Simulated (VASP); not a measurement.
# TaS2 in VASP: single point with PBEsol+D3(BJ)

Aim: the single point of TaS2 with PBEsol+D3(BJ).

Program: VASP 6.6.1. These are calculated values, not measurements. Logs are shortened: lines on timing, memory, paths and dates and some standing lists are left out, and cuts for length are marked.

### 1 The cell of the first run

The cell holds a slab with vacuum, 3 atoms: a = 3.225 Å, b = 3.225 Å, c = 24.520 Å, α = 90.00°, β = 90.00°, γ = 120.00°.

### 2 Single point, PBEsol+D3(BJ)

Contents of INCAR:

```
SYSTEM = TaS2
PREC     = Accurate       ! precision mode
ENCUT    = 400            ! plane-wave cutoff, eV
EDIFF    = 1E-6           ! SCF threshold, eV
ISMEAR   = 0              ! smearing method
SIGMA    = 0.04           ! smearing width, eV
LREAL    = .FALSE.        ! projectors in reciprocal space
LASPH    = .TRUE.         ! aspherical terms in the spheres
NELM     = 120            ! most SCF steps
ALGO     = Normal         ! electronic algorithm
ISIF     = 2              ! what is computed and relaxed
LWAVE    = .FALSE.        ! write WAVECAR
LCHARG   = .FALSE.        ! write CHGCAR
LDIPOL   = .TRUE.       
IDIPOL   = 3            
DIPOL    = 0.5 0.5 0.381
GGA      = PS             ! functional
IVDW     = 12             ! dispersion correction
NBANDS   = 18             ! bands
GGA_COMPAT= .FALSE.      
NELMDL   = -8
```

Contents of KPOINTS:

```
Automatic mesh
0
G
  12 12 1
  0 0 0
```

Contents of POSCAR:

```
TaS2
1.0
    3.2249215718      0.0000000000      0.0000000000
   -1.6124607859      2.7928640064      0.0000000000
    0.0000000000      0.0000000000     24.5200000000
S Ta
2 1
Direct
    0.6666666667      0.3333333333      0.3164883708
    0.6666666667      0.3333333333      0.4451907450
    0.3333333333      0.6666666667      0.3809833022
```

Potentials or basis: VASP PAW PBE potentials, release 64 (S, Ta_pv).

Command:

```console
$ cat potpaw_PBE.64/S/POTCAR potpaw_PBE.64/Ta_pv/POTCAR > POTCAR
$ mpirun -np 1 vasp_std > vasp.out
```

OUTCAR:

```text
SYSTEM = TaS2
   PREC = Accurate
   ENCUT = 400
   EDIFF = 1E-6
   ISMEAR = 0
   LREAL = .FALSE.
   LASPH = .TRUE.
   NELM = 120
   ISIF = 2
   GGA = PS
   IVDW = 12
   NELMDL = -8
 IVDW          = 12

 ion  position               nearest neighbor table
   1  0.667  0.333  0.316-   3 2.44   3 2.44   3 2.44
   2  0.667  0.333  0.445-   3 2.44   3 2.44   3 2.44
   3  0.333  0.667  0.381-   2 2.44   2 2.44   2 2.44   1 2.44   1 2.44   1 2.44

  LATTYP: Found a hexagonal cell.
 ALAT       =     3.2249215718
 C/A-ratio  =     7.6032856781

  Lattice vectors:

 A1 = (   3.2249215718,   0.0000000000,   0.0000000000)
 A2 = (  -1.6124607859,   2.7928640064,   0.0000000000)
 A3 = (   0.0000000000,   0.0000000000,  24.5200000000)

Analysis of symmetry for initial positions (statically):
=====================================================================
 Subroutine PRICEL returns:
 Original cell was already a primitive cell.

 Routine SETGRP: Setting up the symmetry group for a
 hexagonal supercell.

 Subroutine GETGRP returns: Found  6 space group operations
 (whereof  6 operations were pure point group operations)
 out of a pool of 24 trial point group operations.

The static configuration has the point symmetry C_3v.

Analysis of symmetry for dynamics (positions and initial velocities):
=====================================================================
 Subroutine PRICEL returns:
 Original cell was already a primitive cell.

 Routine SETGRP: Setting up the symmetry group for a
 hexagonal supercell.

 Subroutine GETGRP returns: Found  6 space group operations
 (whereof  6 operations were pure point group operations)
 out of a pool of 24 trial point group operations.

The dynamic configuration has the point symmetry C_3v.

 Subroutine INISYM returns: Found  6 space group operations
 (whereof  6 operations are pure point group operations),
 and found     1 'primitive' translations

----------------------------------------------------------------------------------------

                                     Primitive cell

  volume of cell :     220.8459

  direct lattice vectors                    reciprocal lattice vectors
     3.224921572  0.000000000  0.000000000     0.310085060  0.179027693  0.000000000
    -1.612460786  2.792864006  0.000000000     0.000000000  0.358055386  0.000000000
     0.000000000  0.000000000 24.520000000     0.000000000  0.000000000  0.040783034

  length of vectors
     3.224921572  3.224921572 24.520000000     0.358055386  0.358055386  0.040783034

  position of ions in fractional coordinates (direct lattice)
[... 84 lines left out ...]
   TEBEG  =    0.0;   TEEND  =   0.0 temperature during run
   PSTRESS=    0.0 pullay stress
   NELECT =      23.0000    total number of electrons
   NUPDOWN=      -1.0000    fix difference up-down
   EMIN   =  10.00;   EMAX   =-10.00  energy-range for DOS
   EFERMI =   0.00;   METHOD = LEGACY
   ISMEAR =     0;   SIGMA  =   0.04  broadening in eV -4-tet -1-fermi 0-gaus
   EFERMI_NEDOS =   21; number of points for ismear=-14 and -15
   IALGO  =     38    algorithm
   IMIX   =      4    mixing-type and parameters
     AMIX     =   0.40;   BMIX     =  1.00
     AMIX_MAG =   1.60;   BMIX_MAG =  1.00
  volume/ion in A,a.u.               =      73.62       496.78
  Fermi-wavevector in a.u.,A,eV,Ry     =   0.770231  1.455525  8.071734  0.593256
  Thomas-Fermi vector in A             =   1.871390
   LORBIT       =      0    0 simple, 1 ext, 2 COOP (PROOUT), +10 PAW based schemes
   GGA     = PS    functional components
   LHFCALC =     F    Hartree Fock is set to
   AEXX    =    0.0000 exact exchange contribution
   IVDW    =    12    specifies the selected vdW correction
   LEPSILON=     F    determine dielectric tensor
   LRPA    =     F    only Hartree local field effects (RPA)
 non-spin polarized calculation
 Gauss-broadening in eV      SIGMA  =   0.04
  energy-cutoff  :      400.00
  volume of cell :      220.85
 maximum number of plane-waves:      4032
 NGX is ok and might be reduce to    24
   NGX = 11   NGY = 11   NGZ = 79

 dipolmoment           0.000000      0.000000      0.000263 electrons x Angstroem

 number of electron      23.0000006 magnetization

 dipolmoment           0.000000      0.000000     -0.000846 electrons x Angstroem

 Free energy of the ion-electron system (eV)
  ---------------------------------------------------
  ext. energy  EPLUGINS =         0.00000000
  ---------------------------------------------------
  free energy    TOTEN  =       -24.54542165 eV

  energy without entropy =      -24.54333867  energy(sigma->0) =      -24.54438016

 E-fermi :  -3.2018     XC(G=0):  -3.1007

 val. band max:       -3.2304746941   @ k =   0.1667   0.1667   0.0000
 cond. band min:      -3.0601269774   @ k =   0.3333   0.1667   0.0000
 fundamental gap:      0.1703477167
 Fermi energy:        -3.2017693589

 k-point     1 :       0.0000    0.0000    0.0000
  band No.  band energies     occupation
      1     -37.4109      2.00000
      2     -37.2127      2.00000
      3     -37.2127      2.00000
      4     -17.4107      2.00000
      5     -15.7791      2.00000
      6      -9.0364      2.00000
[... 376 lines left out ...]
      5     -14.9971      2.00000
      6      -8.3793      2.00000
[... 10 lines left out ...]
     17       3.9957      0.00000
     18       4.4770      0.00000

------------------------ aborting loop because EDIFF is reached ----------------------------------------

 vacuum level on the upper side and lower side of the slab       (xc-potential included)        -0.017        -0.000

 Edisp (eV)   -0.73787

 E8    (eV) :    -0.5023

  FORCE on cell =-STRESS in cart. coord.  units (eV):
  Direction    XX          YY          ZZ          XY          YZ          ZX
  --------------------------------------------------------------------------------------
  -------------------------------------------------------------------------------------
  Total       1.57221     1.57221     0.08064    -0.00000     0.00000     0.00000
  in kB      11.40597    11.40597     0.58501    -0.00000     0.00000     0.00000
  external pressure =        7.80 kB  Pullay stress =        0.00 kB

 VOLUME and BASIS-vectors are now :
 -----------------------------------------------------------------------------
  energy-cutoff  :      400.00
  volume of cell :      220.85
      direct lattice vectors                 reciprocal lattice vectors
     3.224921572  0.000000000  0.000000000     0.310085060  0.179027693  0.000000000
    -1.612460786  2.792864006  0.000000000     0.000000000  0.358055386  0.000000000
     0.000000000  0.000000000 24.520000000     0.000000000  0.000000000  0.040783034

 POSITION                                       TOTAL-FORCE (eV/Angst)
 -----------------------------------------------------------------------------------
      1.61246      0.93095      7.76029        -0.000000     -0.000000      0.011479
      1.61246      0.93095     10.91608         0.000000     -0.000000      0.079739
     -0.00000      1.86191      9.34171        -0.000000      0.000000     -0.091219
 -----------------------------------------------------------------------------------
    total drift:                               -0.000000      0.000000     -0.000274

  FREE ENERGIE OF THE ION-ELECTRON SYSTEM (eV)
  ---------------------------------------------------
  free  energy   TOTEN  =       -25.2832954557 eV

  energy  without entropy=      -25.2812124832  energy(sigma->0) =      -25.28225397

 vacuum level on the upper side and lower side of the slab         2.705         2.723
```

stdout:

```text
POSCAR found type information on POSCAR S Ta
 POSCAR found :  2 types and       3 ions
 scaLAPACK will be used
 -----------------------------------------------------------------------------
|                                                                             |
|                                                                             |
|     You enforced a specific xc type in the INCAR file but a different       |
|     I HOPE YOU KNOW WHAT YOU ARE DOING!                                     |
|                                                                             |
 -----------------------------------------------------------------------------

 LDA part: xc-table for (Slater+PW92), standard interpolation
 POSCAR, INCAR and KPOINTS ok, starting setup
 FFT: planning ... GRIDC
 FFT: planning ... GRID_SOFT
 FFT: planning ... GRID
 WAVECAR not read
 entering main loop
```

Wall time 85 s (1 thread of Intel Xeon 8481C, shared host); peak memory 0.3 GiB.

What came out:

```
Free energy                : -25.2833 eV
Largest force              : 0.091 eV/Å
Band gap on the k mesh     : zero (an odd number of electrons rules out a gap without spin polarisation)
Dispersion energy per atom : -0.246 eV
```

Forces in eV/Å, atoms in the order of the input:
```
S    0.000  0.000  0.011
S    0.000  0.000  0.080
Ta   0.000  0.000 -0.091
```

Levels at points of the mesh, in eV from the Fermi level:
```tsv
k point	band 7	band 8	band 9	band 10	band 11	band 12	band 13	band 14	band 15	band 16
(0.00, 0.00, 0.00)	-2.18	-2.18	-1.71	-0.96	-0.96	0.86	3.64	3.64	3.66	3.66
(0.50, 0.00, 0.00)	-4.61	-3.87	-2.78	-1.66	-0.90	-0.27	4.22	4.49	4.67	5.66
```

Caveat: the PAW data sets were made with another functional, which shifts forces and pressure a little; spin-orbit coupling is left out, which moves the levels of the heavy elements; an odd number of electrons without spin polarisation forces a metal; a magnetic or distorted state may lie lower.

The gap in the log of VASP goes by the Fermi energy; the results here count the filled bands.